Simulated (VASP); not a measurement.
# I (Fmmm) in VASP: settings compared, part 2 of 2

VASP 6.6.1. The steps go on from the part before.

## Step 5: Single point, LDA, non-collinear spin, zero start, spin-orbit coupling

Contents of INCAR:

```
SYSTEM = I
PREC     = Accurate       ! precision mode
ENCUT    = 520            ! plane-wave cutoff, eV
EDIFF    = 1E-6           ! SCF threshold, eV
ISMEAR   = -1             ! smearing method
SIGMA    = 0.05           ! smearing width, eV
LREAL    = .FALSE.        ! projectors in reciprocal space
LASPH    = .TRUE.         ! aspherical terms in the spheres
NELM     = 150            ! most SCF steps
ALGO     = Normal         ! electronic algorithm
ISIF     = 2              ! what is computed and relaxed
LWAVE    = .FALSE.        ! write WAVECAR
LCHARG   = .FALSE.        ! write CHGCAR
LNONCOLLINEAR= .TRUE.         ! non-collinear magnetism
MAGMOM   = 0 0 0          ! initial moments
LORBIT   = 11             ! projections on sites
LSORBIT  = .TRUE.         ! spin-orbit coupling
GGA_COMPAT= .FALSE.      
LORBMOM  = .TRUE.       
NBANDS   = 18             ! bands
```

Contents of KPOINTS:

```
regular mesh
0
G
  7 7 7
  0 0 0
```

Contents of POSCAR:

```
I
1.0
    0.0000000000      2.3656004428      3.9098401324
    2.1922454667      0.0000000000      3.9098401324
    2.1922454667      2.3656004428      0.0000000000
I
1
Direct
    0.0000000000      0.0000000000      0.0000000000
```

Potentials or basis: VASP PAW LDA potentials, release 64 (I).

Launch:

```sh
cat potpaw_LDA.64/I/POTCAR > POTCAR
mpirun -np 1 vasp_ncl > vasp.out
```

OUTCAR:

```text
SYSTEM = I
   PREC = Accurate
   ENCUT = 520
   EDIFF = 1E-6
   ISMEAR = -1
   LREAL = .FALSE.
   LASPH = .TRUE.
   NELM = 150
   ISIF = 2
   LNONCOLLINEAR = .TRUE.
   LORBIT = 11
   LSORBIT = .TRUE.

 ion  position               nearest neighbor table
   1  0.000  0.000  0.000-

  LATTYP: Found a face centered orthorhombic cell.
 ALAT       =     4.3844909334
 B/A-ratio  =     1.0790764441
 C/A-ratio  =     1.7834864717

  Lattice vectors:

 A1 = (   0.0000000000,   2.3656004428,   3.9098401324)
 A2 = (   2.1922454667,   0.0000000000,   3.9098401324)
 A3 = (   2.1922454667,   2.3656004428,   0.0000000000)

Analysis of symmetry for initial positions (statically):
=====================================================================
 Subroutine PRICEL returns:
 Original cell was already a primitive cell.

 Routine SETGRP: Setting up the symmetry group for a
 face centered orthorhombic supercell.

 Subroutine GETGRP returns: Found  8 space group operations
 (whereof  8 operations were pure point group operations)
 out of a pool of  8 trial point group operations.

The static configuration has the point symmetry D_2h.

Analysis of symmetry for dynamics (positions and initial velocities):
=====================================================================
 Subroutine PRICEL returns:
 Original cell was already a primitive cell.

 Routine SETGRP: Setting up the symmetry group for a
 face centered orthorhombic supercell.

 Subroutine GETGRP returns: Found  8 space group operations
 (whereof  8 operations were pure point group operations)
 out of a pool of  8 trial point group operations.

The dynamic configuration has the point symmetry D_2h.
[... 679 lines left out ...]
  --------------------------------------------------------------------------------------
  -------------------------------------------------------------------------------------
  Total       -0.4637629     -0.5522492     -0.2934285      0.0000000      0.0000000      0.0000000
  in kB      -18.3225947    -21.8185607    -11.5929328      0.0000000      0.0000000      0.0000000
  external PRESSURE =     -17.2446961 kB  Pullay stress =       0.0000000 kB

 VOLUME and BASIS-vectors are now :
 -----------------------------------------------------------------------------
  energy-cutoff  :      520.00
  volume of cell :       40.55
      direct lattice vectors                 reciprocal lattice vectors
     0.000000000  2.365600443  3.909840132    -0.228076649  0.211362828  0.127882467
     2.192245467  0.000000000  3.909840132     0.228076649 -0.211362828  0.127882467
     2.192245467  2.365600443  0.000000000     0.228076649  0.211362828 -0.127882467

 POSITION                                       TOTAL-FORCE (eV/Angst)
 -----------------------------------------------------------------------------------
      0.00000      0.00000      0.00000         0.000000      0.000000      0.000000
 -----------------------------------------------------------------------------------
    total drift:                               -0.000000      0.000000      0.000000

  FREE ENERGIE OF THE ION-ELECTRON SYSTEM (eV)
  ---------------------------------------------------
  free  energy   TOTEN  =        -2.0564550368 eV

  energy  without entropy=       -2.0492500814  energy(sigma->0) =       -2.05285256

 orbital moment (x)

 # of ion     p       d       tot
 ----------------------------------------
  1         0.000   0.000   0.000
 ----------------------------------------
            0.000   0.000   0.000

 orbital moment (y)

 # of ion     p       d       tot
 ----------------------------------------
  1         0.000   0.000   0.000
 ----------------------------------------
            0.000   0.000   0.000

 orbital moment (z)

 # of ion     p       d       tot
 ----------------------------------------
  1         0.000   0.000   0.000
 ----------------------------------------
            0.000   0.000   0.000

 Spin-Orbit-Coupling matrix elements

 Ion:    1  E_soc:     -0.3622984
 l=   1
     0.0000000    -0.0605074    -0.0609400
    -0.0605074     0.0000000    -0.0594242
    -0.0609400    -0.0594242     0.0000000
 l=   2
     0.0000000    -0.0000374     0.0000000    -0.0000435    -0.0001307
    -0.0000374     0.0000000    -0.0000381    -0.0000032     0.0000046
     0.0000000    -0.0000381     0.0000000    -0.0000394     0.0000000
    -0.0000435    -0.0000032    -0.0000394     0.0000000     0.0000102
    -0.0001307     0.0000046     0.0000000     0.0000102     0.0000000
 l=   3
     0.0000000     0.0000000     0.0000000     0.0000000     0.0000000     0.0000000     0.0000000
     0.0000000     0.0000000     0.0000000     0.0000000     0.0000000     0.0000000     0.0000000
     0.0000000     0.0000000     0.0000000     0.0000000     0.0000000     0.0000000     0.0000000
     0.0000000     0.0000000     0.0000000     0.0000000     0.0000000     0.0000000     0.0000000
     0.0000000     0.0000000     0.0000000     0.0000000     0.0000000     0.0000000     0.0000000
     0.0000000     0.0000000     0.0000000     0.0000000     0.0000000     0.0000000     0.0000000
     0.0000000     0.0000000     0.0000000     0.0000000     0.0000000     0.0000000     0.0000000

 total charge

# of ion       s       p       d       tot
------------------------------------------
    1        1.553   2.600   0.027   4.180

 magnetization (x)

# of ion       s       p       d       tot
------------------------------------------
    1        0.000   0.000  -0.000  -0.000

 magnetization (y)

# of ion       s       p       d       tot
------------------------------------------
    1        0.000   0.000  -0.000  -0.000

 magnetization (z)

# of ion       s       p       d       tot
------------------------------------------
    1        0.000   0.000  -0.000  -0.000
```

stdout:

```text
POSCAR found type information on POSCAR I
 POSCAR found :  1 types and       1 ions
 scaLAPACK will be used
 LDA part: xc-table for (Slater(with rela. corr.)+CA(PZ))
 , standard interpolation
 POSCAR, INCAR and KPOINTS ok, starting setup
 FFT: planning ... GRIDC
 FFT: planning ... GRID_SOFT
 FFT: planning ... GRID
 WAVECAR not read
 entering main loop
```

It took 49 s on 1 thread of Intel Xeon 6975P-C (Granite Rapids), shared host; peak memory 0.26 GiB.

What came out:

```
Free energy                                           : -2.0565 eV
Pressure                                              : -1.7 GPa
Net moment                                            : 0.00 μB per cell
Valence electrons inside the program's atomic spheres : I 4.18
```

Moments on the atoms (μB; x, y, z):
```
I   0.00 0.00 0.00
```

## Step 6: The runs side by side

```csv
task,level,potentials or basis,spin,cell,k mesh,cutoff (eV),smearing,gap on the mesh (eV),pressure (GPa)
single point,PBE,"VASP PAW PBE potentials, release 64 (I)",off,as given,9 × 9 × 9,520,gaussian 0.013 eV,none,0.4
single point,PBE,"VASP PAW PBE potentials, release 64 (I)",off,as given,9 × 9 × 9,520,gaussian 0.027 eV,none,0.4
relaxation of cell and atoms,revPBE,"VASP PAW PBE potentials, release 64 (I)",off,relaxed,9 × 9 × 9,600,fermi-dirac 0.05 eV,none,0.0
single point,LDA,"VASP PAW LDA potentials, release 64 (I)","non-collinear, zero start, SOC",as given,7 × 7 × 7,520,fermi-dirac 0.05 eV,-,-1.7
```

Caveats: spin-orbit coupling is left out, which moves the levels of the heavy elements (at least some runs); an odd number of electrons without spin polarisation forces a metal (at least some runs); a magnetic or distorted state may lie lower (at least some runs); the PAW data sets were made with another functional, which shifts forces and pressure a little (at least some runs).

Total energies depend on the potentials used, so only differences within one code and one set of settings carry meaning.
